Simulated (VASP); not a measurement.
Input of a VASP 6.6.1 run:

INCAR

```
SYSTEM = SnSe2
PREC = Accurate
ENCUT = 500
EDIFF = 1E-6
ISMEAR = -1
SIGMA = 0.05
LREAL = .False.
LASPH = .True.
NELM = 120
ALGO = Normal
ISIF = 2
LWAVE = .False.
LCHARG = .False.
GGA = PE
NBANDS = 20
GGA_COMPAT = .False.
```

Contents of KPOINTS:

```
Automatic mesh
0
Gamma
  6 6 4
  0 0 0
```

POSCAR

```
SnSe2
1.0
    3.5719630096      0.0000000000      0.0000000000
   -1.7859815048      3.0934107077      0.0000000000
    0.0000000000      0.0000000000      5.1738608340
Sn Se
1 2
Direct
    0.0000000000      0.0000000000      0.0000000000
    0.3333333333      0.6666666667      0.3055338779
    0.6666666667      0.3333333333      0.6944661221
```

Potentials or basis: VASP PAW PBE potentials, release 64 (Sn_d, Se).

Run with:

```bash
$ cat potpaw_PBE.64/Sn_d/POTCAR potpaw_PBE.64/Se/POTCAR > POTCAR
$ mpirun -np 1 vasp_std > vasp.out
```

(1) Estimate the band gap on the k mesh.

(2) Predict the pressure.

Answers

(1) zero (bands 13 and 14 overlap by 1.21 eV).

(2) 30.2 GPa.

Caveat: the cell stands under pressure; spin-orbit coupling is left out, which moves the levels of the heavy elements.

Timing: the PBE single point behind this (3 atoms in its input) took 27 s on one MPI rank of Intel Xeon (Emerald Rapids). The host was shared with other jobs.
